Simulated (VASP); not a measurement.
# ZnS (P2_1) in VASP: single point with PBEsol

Aim: the single point of ZnS with PBEsol.

Everything below comes from runs of VASP 6.6.1. Logs are shortened: lines on timing, memory, paths and dates and some standing lists are left out, and cuts for length are marked.

### Step 1. The cell of the first run

The structure is monoclinic, space group P2_1 (No. 4). The conventional cell has a = 3.781 Å, b = 6.209 Å, c = 3.781 Å, α = 90.00°, β = 120.00°, γ = 90.00°. Zn (site symmetry 1) has 4 S at 2.31 to 2.33 Å within 3.0 Å. S (site symmetry 1) has 4 Zn at 2.31 to 2.33 Å within 3.0 Å.

### Step 2. Single point, PBEsol (atoms displaced along a vibrational mode)

The input, INCAR:

```
SYSTEM = ZnS
ALGO = Normal
EDIFF = 1E-6
ENCUT = 520
GGA = PS
ISIF = 2
ISMEAR = 0
LASPH = .TRUE.
LCHARG = .FALSE.
LREAL = .FALSE.
LWAVE = .FALSE.
NBANDS = 26
NELM = 100
PREC = Accurate
SIGMA = 0.05
```

The input, KPOINTS:

```
k-points
0
G
  9 9 6
  0 0 0
```

The input, POSCAR:

```
ZnS
1.0
    3.7814465092      0.0000000000      0.0000000000
   -1.8907232546      3.2748287400      0.0000000000
    0.0000000000      0.0000000000      6.2087146531
Zn S
2 2
Direct
    0.3072851003      0.6666666667      0.0054424479
    0.6927148997      0.3333333333      0.5054424479
    0.3551181208      0.6666666667      0.3795575521
    0.6448818792      0.3333333333      0.8795575521
```

Potentials or basis: VASP PAW PBE potentials, release 64 (Zn, S).

The run is started by

```bash
$ cat potpaw_PBE.64/Zn/POTCAR potpaw_PBE.64/S/POTCAR > POTCAR
$ mpirun -np 1 vasp_std > vasp.out
```

OUTCAR:

```text
SYSTEM = ZnS
   EDIFF = 1E-6
   ENCUT = 520
   GGA = PS
   ISIF = 2
   ISMEAR = 0
   LASPH = .TRUE.
   LREAL = .FALSE.
   NELM = 100
   PREC = Accurate

 ion  position               nearest neighbor table
   1  0.307  0.667  0.005-   4 2.31   4 2.32   3 2.33   4 2.33
   2  0.693  0.333  0.505-   3 2.31   3 2.32   4 2.33   3 2.33
   3  0.355  0.667  0.380-   2 2.31   2 2.32   1 2.33   2 2.33
   4  0.645  0.333  0.880-   1 2.31   1 2.32   2 2.33   1 2.33

  LATTYP: Found a hexagonal cell.
 ALAT       =     3.7814465092
 C/A-ratio  =     1.6418887952

  Lattice vectors:

 A1 = (   3.7814465092,   0.0000000000,   0.0000000000)
 A2 = (  -1.8907232546,   3.2748287400,   0.0000000000)
 A3 = (   0.0000000000,   0.0000000000,   6.2087146531)

Analysis of symmetry for initial positions (statically):
=====================================================================
 Subroutine PRICEL returns:
 Original cell was already a primitive cell.

 Routine SETGRP: Setting up the symmetry group for a
 hexagonal supercell.

 Subroutine GETGRP returns: Found  2 space group operations
 (whereof  1 operations were pure point group operations)
 out of a pool of 24 trial point group operations.

The static configuration has the point symmetry C_1 .
 The point group associated with its full space group is C_2 .

Analysis of symmetry for dynamics (positions and initial velocities):
=====================================================================
 Subroutine PRICEL returns:
 Original cell was already a primitive cell.

 Routine SETGRP: Setting up the symmetry group for a
 hexagonal supercell.

 Subroutine GETGRP returns: Found  2 space group operations
 (whereof  1 operations were pure point group operations)
 out of a pool of 24 trial point group operations.

The dynamic configuration has the point symmetry C_1 .
 The point group associated with its full space group is C_2 .

 Subroutine INISYM returns: Found  2 space group operations
 (whereof  1 operations are pure point group operations),
 and found     1 'primitive' translations

----------------------------------------------------------------------------------------

                                     Primitive cell

  volume of cell :      76.8862

[... 83 lines left out ...]
   PREC   = accura    normal or accurate (medium, high low for compatibility)
   ISTART =      0    job   : 0-new  1-cont  2-samecut
   ICHARG =      2    charge: 1-file 2-atom 10-const
   ISPIN  =      1    spin polarized calculation?
   LNONCOLLINEAR =      F non collinear calculations
   LSORBIT =      F    spin-orbit coupling
   LASPH  =      T    aspherical Exc in radial PAW
   ENCUT  =  520.0 eV  38.22 Ry    6.18 a.u.   7.03  7.03 11.54*2*pi/ulx,y,z
   NELM   =    100;   NELMIN=  2; NELMDL= -5     # of ELM steps
   EDIFF  = 0.1E-05   stopping-criterion for ELM
   LREAL  =      F    real-space projection
   EDIFFG = 0.1E-04   stopping-criterion for IOM
   NSW    =      0    number of steps for IOM
   IBRION =     -1    ionic relax: 0-MD 1-quasi-New 2-CG
   NFREE  =      0    steps in history (QN), initial steepest desc. (CG)
   ISIF   =      2    stress and relaxation
   ISYM   =      2    0-nonsym 1-usesym 2-fastsym
   POTIM  = 0.5000    time-step for ionic-motion
   TEBEG  =    0.0;   TEEND  =   0.0 temperature during run
   PSTRESS=    0.0 pullay stress
   NELECT =      36.0000    total number of electrons
   NUPDOWN=      -1.0000    fix difference up-down
   EMIN   =  10.00;   EMAX   =-10.00  energy-range for DOS
   EFERMI =   0.00;   METHOD = LEGACY
   ISMEAR =     0;   SIGMA  =   0.05  broadening in eV -4-tet -1-fermi 0-gaus
   EFERMI_NEDOS =   21; number of points for ismear=-14 and -15
   IALGO  =     38    algorithm
   IMIX   =      4    mixing-type and parameters
     AMIX     =   0.40;   BMIX     =  1.00
     AMIX_MAG =   1.60;   BMIX_MAG =  1.00
  volume/ion in A,a.u.               =      19.22       129.71
  Fermi-wavevector in a.u.,A,eV,Ry     =   1.271236  2.402288 21.987579  1.616041
  Thomas-Fermi vector in A             =   2.404180
   LORBIT       =      0    0 simple, 1 ext, 2 COOP (PROOUT), +10 PAW based schemes
   GGA     = PS    functional components
   LHFCALC =     F    Hartree Fock is set to
   AEXX    =    0.0000 exact exchange contribution
   IVDW    =     0    specifies the selected vdW correction
   LEPSILON=     F    determine dielectric tensor
   LRPA    =     F    only Hartree local field effects (RPA)
 non-spin polarized calculation
 Gauss-broadening in eV      SIGMA  =   0.05
  energy-cutoff  :      520.00
  volume of cell :       76.89
 maximum number of plane-waves:      2087
   NGX = 15   NGY = 15   NGZ = 23

 number of electron      36.0000022 magnetization

 Free energy of the ion-electron system (eV)
  ---------------------------------------------------
  ext. energy  EPLUGINS =         0.00000000
  ---------------------------------------------------
  free energy    TOTEN  =       -15.15244684 eV

  energy without entropy =      -15.15244684  energy(sigma->0) =      -15.15244684

 E-fermi :   2.5762     XC(G=0):  -9.9681

 val. band max:        2.3089114436   @ k =   0.0000   0.0000   0.0000
 cond. band min:       4.4273455718   @ k =   0.0000   0.0000   0.0000
 fundamental gap:      2.1184341283
 Fermi energy:         2.5761644207

 k-point     1 :       0.0000    0.0000    0.0000
  band No.  band energies     occupation
      1     -11.0842      2.00000
      2     -10.0853      2.00000
      3      -4.2175      2.00000
      4      -4.2129      2.00000
      5      -4.1660      2.00000
      6      -4.1127      2.00000
[... 685 lines left out ...]
     25      11.1084      0.00000
     26      11.9788      0.00000

 [... further k-points ...]
[... 5 lines left out ...]
  --------------------------------------------------------------------------------------
  -------------------------------------------------------------------------------------
  Total        0.0771431      0.1104505     -0.0335240     -0.0906835      0.0000000      0.0000000
  in kB        1.6075317      2.3016015     -0.6985827     -1.8896899      0.0000000      0.0000000
  external PRESSURE =       1.0701835 kB  Pullay stress =       0.0000000 kB

 VOLUME and BASIS-vectors are now :
 -----------------------------------------------------------------------------
  energy-cutoff  :      520.00
  volume of cell :       76.89
      direct lattice vectors                 reciprocal lattice vectors
     3.781446509  0.000000000  0.000000000     0.264449067  0.152679740  0.000000000
    -1.890723255  3.274828740  0.000000000     0.000000000  0.305359480  0.000000000
     0.000000000  0.000000000  6.208714653     0.000000000  0.000000000  0.161063933

 POSITION                                       TOTAL-FORCE (eV/Angst)
 -----------------------------------------------------------------------------------
     -0.09850      2.18322      0.03379         0.113415      0.004952      0.027161
      1.98922      1.09161      3.13815        -0.113415     -0.004952      0.027161
      0.08238      2.18322      2.35656        -0.047193      0.004062     -0.027161
      1.80835      1.09161      5.46092         0.047193     -0.004062     -0.027161
 -----------------------------------------------------------------------------------
    total drift:                               -0.000000     -0.000000     -0.000771

  FREE ENERGIE OF THE ION-ELECTRON SYSTEM (eV)
  ---------------------------------------------------
  free  energy   TOTEN  =       -15.1524468400 eV

  energy  without entropy=      -15.1524468400  energy(sigma->0) =      -15.15244684
```

OSZICAR:

```text
N       E                     dE             d eps       ncg     rms          rms(c)
DAV:   1     0.243182669399E+03    0.24318E+03   -0.17085E+04  8528   0.168E+03
DAV:   2     0.841021286781E+01   -0.23477E+03   -0.22409E+03  8762   0.351E+02
DAV:   3    -0.153763032135E+02   -0.23787E+02   -0.23544E+02 10194   0.111E+02
DAV:   4    -0.159621330623E+02   -0.58583E+00   -0.58453E+00 10012   0.175E+01
DAV:   5    -0.159709844656E+02   -0.88514E-02   -0.88488E-02 10294   0.215E+00    0.992E+00
DAV:   6    -0.151644478912E+02    0.80654E+00   -0.17763E+00 11312   0.406E+01    0.759E+00
DAV:   7    -0.151623782751E+02    0.20696E-02   -0.12246E+00  9016   0.684E+00    0.329E+00
DAV:   8    -0.151527283910E+02    0.96499E-02   -0.30533E-02 11178   0.174E+00    0.858E-01
DAV:   9    -0.151522455690E+02    0.48282E-03   -0.99746E-03 11650   0.148E+00    0.217E-01
DAV:  10    -0.151523300334E+02   -0.84464E-04   -0.52349E-04 10320   0.314E-01    0.112E-01
DAV:  11    -0.151524463080E+02   -0.11627E-03   -0.18172E-04  8860   0.961E-02    0.418E-02
DAV:  12    -0.151524451080E+02    0.12000E-05   -0.99909E-06 10916   0.679E-02    0.976E-03
DAV:  13    -0.151524469984E+02   -0.18904E-05   -0.39531E-06  8256   0.117E-02    0.266E-03
DAV:  14    -0.151524468400E+02    0.15835E-06   -0.23574E-07  4860   0.687E-03
   1 F= -.15152447E+02 E0= -.15152447E+02  d E =-.227045E-16
```

Run time: 7.7 min. Hardware: 1 thread of Intel Xeon 8259CL, shared host; peak memory 0.38 GiB.

What came out:

```
Free energy            : -15.1524 eV
Pressure               : 0.1 GPa
Largest force          : 0.117 eV/Å
Band gap on the k mesh : 2.12 eV
```

Forces on the atoms (eV/Å):
```
Zn   0.113  0.005  0.027
Zn  -0.113 -0.005  0.027
S   -0.047  0.004 -0.027
S    0.047 -0.004 -0.027
```

Caveat: the cell differs from its parent crystal (atoms displaced along a vibrational mode); the PAW data sets were made with another functional, which shifts forces and pressure a little.
